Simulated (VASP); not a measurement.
Write the native input for VASP 6.6.1 that does the following.

```yaml
Task: single point
Functional: PBE
Potentials_or_basis: VASP PAW PBE potentials, release 64 (Cd, N, Pt)
Cutoff: 520 eV
k_mesh: 4 × 3 × 3
Occupations: methfessel-paxton, width 0.15 eV
Spin: no spin polarisation
Dipole_correction: no
Further_INCAR_settings: ALGO = Normal; EDIFF = 1e-06; NBANDS = 29
```

The structure of CdPt2N2 lies in POSCAR:

```
CdPt2N2
1.0
   -3.6352910000     -0.0182680000      0.0649590000
   -0.0862100000     -3.6470270000      3.7176190000
   -0.0479660000      3.7614280000      3.8335690000
Cd N Pt
1 2 2
Direct
   -0.0299447281      1.0010178374      0.9875964794
    0.1138305781      0.6158804566      0.3082114322
    0.0341480005      0.3641996685      0.6572452909
    0.5070042179      0.1984891724      0.2187670013
    0.5117443193      0.7442398661      0.7633232463
```

One way to write it, as run:

INCAR

```
PREC = Accurate ; ENCUT = 520
EDIFF = 1E-6 ; ISMEAR = 1
SIGMA = 0.15 ; LREAL = F
LASPH = T ; NELM = 100
ALGO = Normal ; ISIF = 2
LWAVE = F ; LCHARG = F
GGA = PE ; NBANDS = 29
```

KPOINTS

```
regular mesh
0
Gamma
  4 3 3
```

Potentials or basis: VASP PAW PBE potentials, release 64 (Cd, N, Pt).

The run is started by

```sh
$ cat potpaw_PBE.64/Cd/POTCAR potpaw_PBE.64/N/POTCAR potpaw_PBE.64/Pt/POTCAR > POTCAR
$ mpirun -np 1 vasp_std > vasp.out
```

Results of the run:

```json
{
 "Pressure": "-7.7 GPa",
 "Largest force": "7.074 eV/Å",
 "Band gap on the k mesh": "zero (bands 21 and 22 overlap by 0.43 eV)"
}
```

Caveat: the k points lie up to 0.43 Å⁻¹ apart; spin-orbit coupling is left out, which moves the levels of the heavy elements; forces of over 1 eV/Å act on the atoms, so gaps and moduli don't describe the material at rest.

It took 33 s on 1 thread of Intel(R) Xeon(R) Platinum 8488C (Sapphire Rapids) (shared host), peak memory 0.22 GiB.
